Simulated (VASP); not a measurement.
# Sb (R-3m) in VASP: a series of runs, part 2 of 2

VASP 6.6.1.

**4. Relaxation of cell and atoms, PBEsol, target pressure 20 GPa, at which the enthalpy is minimised**

Contents of INCAR:

```
ALGO = Normal ; EDIFF = 1E-6
EDIFFG = -0.005 ; ENCUT = 600
GGA = PS ; IBRION = 2
ISIF = 3 ; ISMEAR = -1
LASPH = True ; LCHARG = False
LREAL = False ; LWAVE = False
NELM = 100 ; NSW = 80
PREC = Accurate ; PSTRESS = 200.0
SIGMA = 0.05
```

Contents of KPOINTS:

```
k-points
0
Gamma
  8 8 8
```

Contents of POSCAR:

```
Sb
1.0
    2.1542000000      1.2437279499      3.7580000000
   -2.1542000000      1.2437279499      3.7580000000
    0.0000000000     -2.4874558998      3.7580000000
Sb
2
Direct
    0.7665100000      0.7665100000      0.7665100000
    0.2334900000      0.2334900000      0.2334900000
```

Started as:

```bash
$ cat potpaw_PBE.64/Sb/POTCAR > POTCAR
$ mpirun -np 1 vasp_std > vasp.out
```

It took 3 min on 1 thread of AMD EPYC 9R45 (Zen 5), shared host; peak memory 0.2 GiB.

It converged, with:

```
Free energy                                                : -8.5223 eV
Relaxed volume                                             : 23.53 Å³/atom
Relaxed cell                                               : a = 4.056 Å, b = 4.056 Å, c = 4.056 Å, α = 59.86°, β = 59.86°, γ = 59.86°
Space group after relaxing (to 0.1 Å)                      : Pm-3m (No. 221)
Energy change on relaxing (the run minimises the enthalpy) : +298.5 meV/atom
Ionic steps                                                : 16
Pressure after relaxing                                    : 20.0 GPa
Band gap on the k mesh                                     : zero (bands 5 and 6 overlap by 1.34 eV)
```

Step by step:
| step | energy change (eV) | largest force (eV/Å) | pressure (GPa) | volume (Å³) |
| --- | --- | --- | --- | --- |
| 1 | 0.0000 | 0.1571 | 0.20 | 60.41 |
| 2 | 6.5133 | 6.1526 | 132.52 | 33.30 |
| 3 | 0.4608 | 1.3850 | 17.01 | 50.17 |
| 4 | 0.5474 | 1.5101 | 19.07 | 49.39 |
| 5 | 0.5959 | 1.5778 | 20.16 | 48.99 |
| 6 | 0.6010 | 0.7880 | 20.68 | 47.65 |
| 7 | 0.6837 | 0.3817 | 22.18 | 46.51 |
| 8 | 1.0740 | 0.7428 | 31.10 | 44.24 |
| 9 | 0.7291 | 0.2461 | 23.24 | 46.12 |
| 10 | 0.3554 | 0.0268 | 13.53 | 49.38 |
| 11 | 0.5817 | 0.1433 | 19.64 | 47.20 |
| 12 | 0.5844 | 0.1450 | 19.71 | 47.18 |
| 13 | 0.5914 | 0.0927 | 19.87 | 47.11 |
| 14 | 0.6050 | 0.0062 | 20.21 | 46.99 |
| 15 | 0.5761 | 0.0109 | 19.49 | 47.22 |
| 16 | 0.5969 | 0.0014 | 20.00 | 47.05 |

Final structure:
```yaml
crystal:
  lattice:
    - [2.02406, 1.16859, 3.31551]
    - [-2.02406, 1.16859, 3.31551]
    - [0.00000, -2.33719, 3.31551]
  atoms:
    - { symbol: Sb, position: [0.75002, 0.75002, 0.75002] }
    - { symbol: Sb, position: [0.24998, 0.24998, 0.24998] }
```

Levels at points of the mesh, in eV from the Fermi level:
```csv
k point,band 1,band 2,band 3,band 4,band 5,band 6,band 7,band 8,band 9
"(0.00, 0.00, 0.00)",-14.54,-2.92,-2.19,-2.14,-2.14,3.80,3.80,3.82,4.43
"(0.50, 0.00, 0.00)",-11.15,-11.14,-0.99,-0.98,-0.97,-0.97,0.51,0.51,9.63
"(0.50, 0.50, 0.00)",-11.13,-7.47,-7.38,-4.78,-4.75,1.12,6.72,6.73,9.78
"(0.50, 0.50, 0.50)",-11.16,-11.16,-0.95,-0.95,-0.95,-0.95,0.54,0.55,9.66
```

Caveat: the cell is relaxed towards a set pressure, so the run minimises the enthalpy, not the energy; the volume moved by over 15 % at a fixed basis, so the end points are rough; the PAW data sets were made with another functional, which shifts forces and pressure a little; spin-orbit coupling is left out, which moves the levels of the heavy elements.

**5. Relaxation of cell and atoms, PBEsol, target pressure 30 GPa, at which the enthalpy is minimised**

Contents of INCAR:

```
PREC = Accurate ; ENCUT = 600
EDIFF = 1E-6 ; ISMEAR = -1
SIGMA = 0.05 ; LREAL = F
LASPH = T ; NELM = 80
ALGO = Normal ; ISIF = 3
LWAVE = F ; LCHARG = F
GGA = PS ; IBRION = 2
NSW = 80 ; EDIFFG = -0.005
PSTRESS = 300.0
```

Contents of KPOINTS:

```
Automatic mesh
0
Gamma
  8 8 8
```

POSCAR is that of step 4.

Started as:

```bash
$ cat potpaw_PBE.64/Sb/POTCAR > POTCAR
$ mpirun -np 1 vasp_std > vasp.out
```

It took 6 min on 1 thread of AMD EPYC 9R45 (Zen 5), shared host; peak memory 0.21 GiB.

The run converged. Its results:

```yaml
Free_energy: -8.0915 eV
Relaxed_volume: 22.10 Å³/atom
Relaxed_cell: a = 4.072 Å, b = 4.072 Å, c = 4.072 Å, α = 56.80°, β = 56.80°, γ = 56.80°
Space_group_after_relaxing_to_0.1_Å: R-3m (No. 166)
Energy_change_on_relaxing_the_run_minimises_the_enthalpy: +513.8 meV/atom
Ionic_steps: 35
Pressure_after_relaxing: 30.0 GPa
Band_gap_on_the_k_mesh: zero (bands 5 and 6 overlap by 1.78 eV)
```

Step by step:
```csv
step,energy change (eV),largest force (eV/Å),pressure (GPa),volume (Å³)
1,0.0000,0.1571,0.20,60.41
2,22.5369,13.0008,461.03,23.40
3,0.6184,1.6342,20.64,48.87
4,0.8146,1.8971,24.83,47.47
5,1.0862,2.2258,30.47,45.88
6,1.1095,1.0001,31.84,44.21
7,1.2588,0.1862,35.31,43.14
8,0.5714,0.1049,19.37,47.27
9,1.0119,0.0507,29.75,44.35
10,1.0175,0.0534,29.88,44.32
11,1.0220,0.0556,29.98,44.30
12,1.0251,0.0302,30.05,44.28
13,1.0342,0.0447,30.26,44.23
14,1.0293,0.0534,30.14,44.25
15,1.0146,0.0801,29.79,44.33
16,0.9859,0.1352,29.13,44.48
17,0.9852,0.1382,29.12,44.49
18,0.9831,0.1470,29.06,44.50
19,0.9788,0.1647,28.96,44.52
20,0.9707,0.2000,28.77,44.56
21,0.9566,0.2707,28.43,44.63
22,0.9662,0.2213,28.67,44.58
23,0.9740,0.2285,28.85,44.54
24,0.9984,0.2508,29.38,44.40
25,1.0518,0.2970,30.51,44.11
26,1.0231,0.2734,29.91,44.26
27,1.0245,0.2527,29.94,44.25
28,1.0292,0.1900,30.04,44.21
29,1.0403,0.0629,30.28,44.14
30,1.0459,0.0060,30.41,44.11
31,1.0219,0.0047,29.86,44.24
32,1.0283,0.0019,30.00,44.20
33,1.0280,0.0020,30.00,44.21
34,1.0276,0.0022,29.99,44.21
35,1.0277,0.0019,29.99,44.21
```

Final structure:
```
Sb
1.0
     1.93666    1.11813    3.40254
    -1.93666    1.11813    3.40254
     0.00000   -2.23626    3.40254
Sb
2
Direct
  0.75001 0.75001 0.75001
  0.24999 0.24999 0.24999
```

Levels at points of the mesh, in eV from the Fermi level:
```
           k point  band 2  band 3  band 4  band 5  band 6  band 7  band 8  band 9
(0.00, 0.00, 0.00)   -3.11   -2.56   -1.89   -1.89    3.75    3.89    3.89    4.17
(0.50, 0.00, 0.00)  -11.49   -1.52   -1.52   -1.00   -1.00    0.46    0.46    8.49
(0.50, 0.50, 0.00)   -8.02   -7.38   -5.48   -4.73    0.87    6.94    7.08    9.84
(0.50, 0.50, 0.50)  -11.89   -0.61   -0.61   -0.61   -0.61    1.30    1.30    9.60
```

Caveat: the cell is relaxed towards a set pressure, so the run minimises the enthalpy, not the energy; the volume moved by over 15 % at a fixed basis, so the end points are rough; the PAW data sets were made with another functional, which shifts forces and pressure a little; spin-orbit coupling is left out, which moves the levels of the heavy elements.

**6. Single point, BHLYP**

This run uses another cell than the first one, of 28.39 Å³/atom.

Contents of POSCAR:

```
Sb
1.0
    2.1102243954      1.2183386227      3.6812845966
   -2.1102243954      1.2183386227      3.6812845966
    0.0000000000     -2.4366772455      3.6812845966
Sb
2
Direct
    0.7665100000      0.7665100000      0.7665100000
    0.2334900000      0.2334900000      0.2334900000
```

Contents of INCAR.step1:

```
SYSTEM = Sb
PREC = Accurate ; ENCUT = 520
EDIFF = 1E-5 ; ISMEAR = -1
SIGMA = 0.05 ; LREAL = .FALSE.
LASPH = .TRUE. ; NELM = 60
ALGO = Normal ; ISIF = 2
LWAVE = .TRUE. ; GGA = PE
NBANDS = 12
```

Contents of INCAR.step2:

```
SYSTEM = Sb
PREC = Accurate ; ENCUT = 520
EDIFF = 1E-6 ; ISMEAR = -1
SIGMA = 0.05 ; LREAL = .FALSE.
LASPH = .TRUE. ; NELM = 60
ALGO = Normal ; ISIF = 2
LWAVE = .FALSE. ; LCHARG = .TRUE.
GGA = B5 ; LHFCALC = .TRUE.
AEXX = 0.5 ; ALDAX = 0.5
AGGAX = 0.5 ; AGGAC = 1.0
ALDAC = 0.0 ; PRECFOCK = Normal
LELF = .TRUE. ; LVHAR = .TRUE.
ISTART = 1 ; NBANDS = 12
```

Contents of KPOINTS:

```
regular mesh
0
G
  4 4 4
  0 0 0
```

Potentials or basis: VASP PAW PBE potentials, release 64 (Sb).

Started as:

```bash
$ cat potpaw_PBE.64/Sb/POTCAR > POTCAR
$ cp INCAR.step1 INCAR
$ mpirun -np 1 vasp_std > vasp.out
$ cp INCAR.step2 INCAR
$ mpirun -np 1 vasp_std > vasp.out
```

OUTCAR:

```text
SYSTEM = Sb
   PREC = Accurate
   ENCUT = 520
   EDIFF = 1E-6
   ISMEAR = -1
   LREAL = .FALSE.
   LASPH = .TRUE.
   NELM = 60
   ISIF = 2
   GGA = B5
   LHFCALC = .TRUE.
   AEXX = 0.5
   PRECFOCK = Normal
   ISTART = 1

 ion  position               nearest neighbor table
   1  0.767  0.767  0.767-   2 2.85   2 2.85   2 2.85   2 3.29   2 3.29   2 3.29
   2  0.233  0.233  0.233-   1 2.85   1 2.85   1 2.85   1 3.29   1 3.29   1 3.29

  LATTYP: Found a trigonal (rhomboedric) cell.
 ALAT       =     4.4146633257
 COS(alpha) =     0.5430253624

  Lattice vectors:

 A1 = (   2.1102243954,   1.2183386227,   3.6812845966)
 A2 = (  -2.1102243954,   1.2183386227,   3.6812845966)
 A3 = (   0.0000000000,  -2.4366772455,   3.6812845966)

Analysis of symmetry for initial positions (statically):
=====================================================================
 Subroutine PRICEL returns:
 Original cell was already a primitive cell.

 Routine SETGRP: Setting up the symmetry group for a
 trigonal (rhombohedral) supercell.

 Subroutine GETGRP returns: Found 12 space group operations
 (whereof 12 operations were pure point group operations)
 out of a pool of 12 trial point group operations.

The static configuration has the point symmetry D_3d.

Analysis of symmetry for dynamics (positions and initial velocities):
=====================================================================
 Subroutine PRICEL returns:
 Original cell was already a primitive cell.

 Routine SETGRP: Setting up the symmetry group for a
 trigonal (rhombohedral) supercell.

 Subroutine GETGRP returns: Found 12 space group operations
 (whereof 12 operations were pure point group operations)
 out of a pool of 12 trial point group operations.

The dynamic configuration has the point symmetry D_3d.

 Subroutine INISYM returns: Found 12 space group operations
 (whereof 12 operations are pure point group operations),
 and found     1 'primitive' translations

----------------------------------------------------------------------------------------

[... 117 lines left out ...]
   LEPSILON=     F    determine dielectric tensor
   LRPA    =     F    only Hartree local field effects (RPA)
 non-spin polarized calculation
  energy-cutoff  :      520.00
  volume of cell :       56.79
 maximum number of plane-waves:      1542
 NGX is ok and might be reduce to    36

 number of electron      10.0000000 magnetization

 Free energy of the ion-electron system (eV)
  ---------------------------------------------------
  ext. energy  EPLUGINS =         0.00000000
  ---------------------------------------------------
  free energy    TOTEN  =       -14.22912523 eV

  energy without entropy =      -14.22912519  energy(sigma->0) =      -14.22912521

 E-fermi :   8.3988     XC(G=0):  -5.0619

 val. band max:        7.6890092300   @ k =   0.5000   0.5000   0.5000
 cond. band min:       9.1535107957   @ k =   0.5000   0.5000   0.5000
 fundamental gap:      1.4645015657
 Fermi energy:         8.3988254065

 k-point     1 :       0.0000    0.0000    0.0000
  band No.  band energies     occupation
      1      -8.7581      2.00000
      2       2.2460      2.00000
      3       4.2287      2.00000
      4       4.6107      2.00000
      5       4.6107      2.00000
      6      11.7497      0.00000
      7      12.6148      0.00000
      8      12.6148      0.00000
      9      15.2397      0.00000
     10      15.2397      0.00000
     11      15.4700      0.00000
     12      17.1108      0.00000
[... 166 lines left out ...]
 k-point    13 :       0.5000    0.5000    0.5000
  band No.  band energies     occupation
      1      -6.7823      2.00000
      2      -4.0668      2.00000
      3       5.2703      2.00000
      4       5.2703      2.00000
      5       7.6890      2.00000
      6       9.1535      0.00000
      7       9.1535      0.00000
      8      10.2809      0.00000
      9      17.7393      0.00000
     10      19.2660      0.00000
     11      19.2660      0.00000
     12      19.9944      0.00000

------------------------ aborting loop because EDIFF is reached ----------------------------------------

  FORCE on cell =-STRESS in cart. coord.  units (eV):
  Direction    XX          YY          ZZ          XY          YZ          ZX
  --------------------------------------------------------------------------------------
  -------------------------------------------------------------------------------------
  Total        1.2584135      1.2584135      1.2577360      0.0000000     -0.0000000      0.0000000
  in kB       35.5047657     35.5047657     35.4856507      0.0000000     -0.0000000      0.0000000
  external PRESSURE =      35.4983940 kB  Pullay stress =       0.0000000 kB

 VOLUME and BASIS-vectors are now :
 -----------------------------------------------------------------------------
  energy-cutoff  :      520.00
  volume of cell :       56.79
      direct lattice vectors                 reciprocal lattice vectors
     2.110224395  1.218338623  3.681284597     0.236941626  0.136798312  0.090548102
    -2.110224395  1.218338623  3.681284597    -0.236941626  0.136798312  0.090548102
     0.000000000 -2.436677245  3.681284597     0.000000000 -0.273596623  0.090548102

 POSITION                                       TOTAL-FORCE (eV/Angst)
 -----------------------------------------------------------------------------------
      0.00000     -0.00000      8.46522         0.000000     -0.000000      0.884212
      0.00000     -0.00000      2.57863         0.000000      0.000000     -0.884212
 -----------------------------------------------------------------------------------
    total drift:                               -0.000000      0.000000      0.000000

  FREE ENERGIE OF THE ION-ELECTRON SYSTEM (eV)
  ---------------------------------------------------
  free  energy   TOTEN  =       -14.2291252286 eV

  energy  without entropy=      -14.2291251947  energy(sigma->0) =      -14.22912521
```

OUTCAR.step1:

```text
SYSTEM = Sb
   PREC = Accurate
   ENCUT = 520
   EDIFF = 1E-5
   ISMEAR = -1
   LREAL = .FALSE.
[... 404 lines left out ...]
      0.00000     -0.00000      8.46522         0.000000      0.000000     -0.339351
      0.00000     -0.00000      2.57863         0.000000     -0.000000      0.339351
 -----------------------------------------------------------------------------------
    total drift:                                0.000000     -0.000000     -0.000000

  FREE ENERGIE OF THE ION-ELECTRON SYSTEM (eV)
  ---------------------------------------------------
  free  energy   TOTEN  =        -8.1878647006 eV

  energy  without entropy=       -8.1829454642  energy(sigma->0) =       -8.18540508
```

Wall time 7.1 min (1 thread of AMD EPYC 9R45 (Zen 5), shared host); peak memory 0.18 GiB.

What came out:

```yaml
Free_energy: -14.2291 eV
Pressure: 3.5 GPa
Largest_force: 0.884 eV/Å
Band_gap_on_the_k_mesh: 1.46 eV
```

Forces in eV/Å, atoms in the order of the input:
```
Sb   0.000  0.000  0.884
Sb   0.000  0.000 -0.884
```

Caveat: the k points lie up to 0.45 Å⁻¹ apart; the PAW data sets were made with another functional, which shifts forces and pressure a little; spin-orbit coupling is left out, which moves the levels of the heavy elements.

**7. The runs side by side**

| task | level | cell | k mesh | cutoff (eV) | grid for exact exchange (PRECFOCK) | share of exact exchange | gap on the mesh (eV) | pressure (GPa) |
| --- | --- | --- | --- | --- | --- | --- | --- | --- |
| relaxation of cell and atoms | PBEsol | relaxed to 5 GPa from a = 4.507 Å, angles 57.1°, 2 atoms | 8 × 8 × 8 | 600 | - | - | none | 5.0 |
| relaxation of cell and atoms | PBEsol | relaxed to 10 GPa from a = 4.507 Å, angles 57.1°, 2 atoms | 8 × 8 × 8 | 600 | - | - | none | 10.0 |
| relaxation of cell and atoms | PBEsol | relaxed to 20 GPa from a = 4.507 Å, angles 57.1°, 2 atoms | 8 × 8 × 8 | 600 | - | - | none | 20.0 |
| relaxation of cell and atoms | PBEsol | relaxed to 30 GPa from a = 4.507 Å, angles 57.1°, 2 atoms | 8 × 8 × 8 | 600 | - | - | none | 30.0 |
| single point | BHLYP | a = 4.415 Å, angles 57.1°, 2 atoms | 4 × 4 × 4 | 520 | Normal | 0.5 | 1.46 | 3.5 |

Alike in all rows: potentials or basis VASP PAW PBE potentials, release 64 (Sb); no spin polarisation; smearing fermi-dirac 0.05 eV.

Caveats: some runs use coarse meshes; the PAW data sets were made with another functional, which shifts forces and pressure a little; spin-orbit coupling is left out, which moves the levels of the heavy elements; the cell is relaxed towards a set pressure, so the run minimises the enthalpy, not the energy (at least some runs); the volume moved by over 15 % at a fixed basis, so the end points are rough (at least some runs).

Absolute energies hang on the potentials; compare differences alone.

The gap in the log of VASP goes by the Fermi energy; the results here count the filled bands.